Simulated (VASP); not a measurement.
Si3N4, 14 atoms in the cell. Symmetry: I-43d, No. 220, cubic system. Conventional cell: a = 6.569 Å, b = 6.569 Å, c = 6.569 Å, α = 90.00°, β = 90.00°, γ = 90.00°. Si (site symmetry -4) has 4 N at 1.78 Å within 2.4 Å. N (site symmetry 3) has 3 Si at 1.78 Å within 2.4 Å. 

* Program: VASP 6.6.1
* Task: single point
* Functional: r2SCAN
* Potentials or basis: VASP PAW PBE potentials, release 64 (Si, N)
* Cutoff: 520 eV
* k mesh: 6 × 6 × 6
* Occupations: gaussian, width 0.02 eV
* Spin: no spin polarisation
* Dipole correction: no
* Further INCAR settings: ALGO = Normal; EDIFF = 1e-07; NBANDS = 45

Potentials or basis: VASP PAW PBE potentials, release 64 (Si, N).

Launch:

```sh
$ cat potpaw_PBE.64/Si/POTCAR potpaw_PBE.64/N/POTCAR > POTCAR
$ cp INCAR.step1 INCAR
$ mpirun -np 1 vasp_std > vasp.out
$ cp INCAR.step2 INCAR
$ mpirun -np 1 vasp_std > vasp.out
```

Hardware: 1 thread of AMD EPYC 9755 128-Core Processor (shared host).

Question: How long does it take, and how much memory?

Answer: It took 6.2 min on 1 thread of AMD EPYC 9755 128-Core Processor, on a shared host, peak memory 0.27 GiB. Counts: k points 16.
